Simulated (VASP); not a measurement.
Ba2SeS:

```
S Ba Se
1.0
     4.62449    0.00000    0.00000
     0.00000    4.62449    0.00000
     0.00000    0.00000    6.54121
S Ba Se
1 2 1
Cartesian
  0.0000 0.0000 0.0000
  0.0000 0.0000 3.2706
  2.3122 2.3122 0.0000
  2.3122 2.3122 3.2706
```

Base run:

| Item | Value |
| --- | --- |
| Program | VASP 6.6.1 |
| Functional | PBEsol |
| Potentials or basis | VASP PAW PBE potentials, release 64 (S, Ba_sv, Se) |
| Cutoff | 500 eV |
| k mesh | 4 × 4 × 4 |
| Occupations | gaussian, width 0.01 eV |
| Spin | no spin polarisation |

Its results: band gap on the k mesh 1.90 eV; pressure -1.2 GPa.

Q: After a change of settings the same cell gave: band gap on the k mesh 1.70 eV (least direct gap 1.73 eV); pressure 2.9 GPa. Which change was it?
A. dispersion from none to D3(BJ)
B. functional from PBEsol to LDA; potentials or basis from VASP PAW PBE potentials, release 64 (S, Ba_sv, Se) to VASP PAW LDA potentials, release 64 (S, Ba_sv, Se)
C. occupations from gaussian, width 0.01 eV to methfessel-paxton, width 0.2 eV
D. k mesh from 4 × 4 × 4 to 8 × 8 × 1

A: D.

Caveats: some runs use coarse meshes; the PAW data sets were made with another functional, which shifts forces and pressure a little; spin-orbit coupling is left out, which moves the levels of the heavy elements.

Wall times with 4 atoms in the input: PBEsol single point (3 runs), 35 to 57 s each; LDA single point, 50 s; PBEsol+D4 single point, 51 s; PBEsol+D3(BJ) single point, 71 s. They ran on one MPI rank of Intel Xeon (Emerald Rapids) or Intel Xeon 8481C. Launch command: `mpirun -np 1 vasp_std > vasp.out`. Each time covers all that its run computed. The hosts were shared with other jobs, which can slow a run.
